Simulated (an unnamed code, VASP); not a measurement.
# AlAsPd3 in VASP and in the unnamed code

```
Al As Pd
1.0
     4.63476    0.00000    0.00000
     0.00000    4.63476    0.00000
     0.00000    0.00000    4.63476
Al As Pd
1 1 3
Cartesian
  0.0000 0.0000 0.0000
  2.3174 2.3174 2.3174
  2.3174 2.3174 0.0000
  0.0000 2.3174 2.3174
  2.3174 0.0000 2.3174
```

Change from the starting cell: species swapped into the Tb3InN type (Pm-3m, No. 221).

Alike in both runs: functional PBE; k mesh 8 × 8 × 8; occupations gaussian, width 0.1 eV; no spin polarisation.

The unnamed code relaxed the structure, and its values are those at the end. VASP's run is a single point on that final structure, the one shown.

|  | VASP | unnamed code |
| --- | --- | --- |
| version | VASP 6.6.1 | unnamed code |
| potentials or method | VASP PAW PBE potentials, release 64 (Al, As, Pd) | scalar-relativistic, plane waves, PAW |
| plane-wave cutoff (eV) | 520 | 420 |
| valence electrons in the cell | 38 | 72 |

|  | VASP | unnamed code | unnamed code less VASP |
| --- | --- | --- | --- |
| gap on the k mesh at the Fermi level (eV) | none | none | - |
| pressure (GPa) | 0.1 | 0.0 | -0.15 |

A gap of «none» marks a metal or a gap that the smearing closes. VASP's potentials hold 38 valence electrons a cell and the unnamed code's 72, so a difference there can come from the potentials and not from the codes.

Cost of the runs:

|  | VASP | unnamed code |
| --- | --- | --- |
| wall time | not given | 20 s |
| run on | 1 core | 1 thread |
| processor | Intel Xeon Platinum 8375C (Ice Lake) | Arm Neoverse V2 |
| launch command | `mpirun -np 1 vasp_std > vasp.out` | `dft run input.yaml --threads 1 --pin off --max-ram 2560MiB --backend cpu --events-out ev --progress --plain --runs-dir out` |

Each time is that of a single run on a host shared with other jobs, which can slow it. The unnamed code's time covers its whole relaxation, of 3 steps. The unnamed code was a development build.
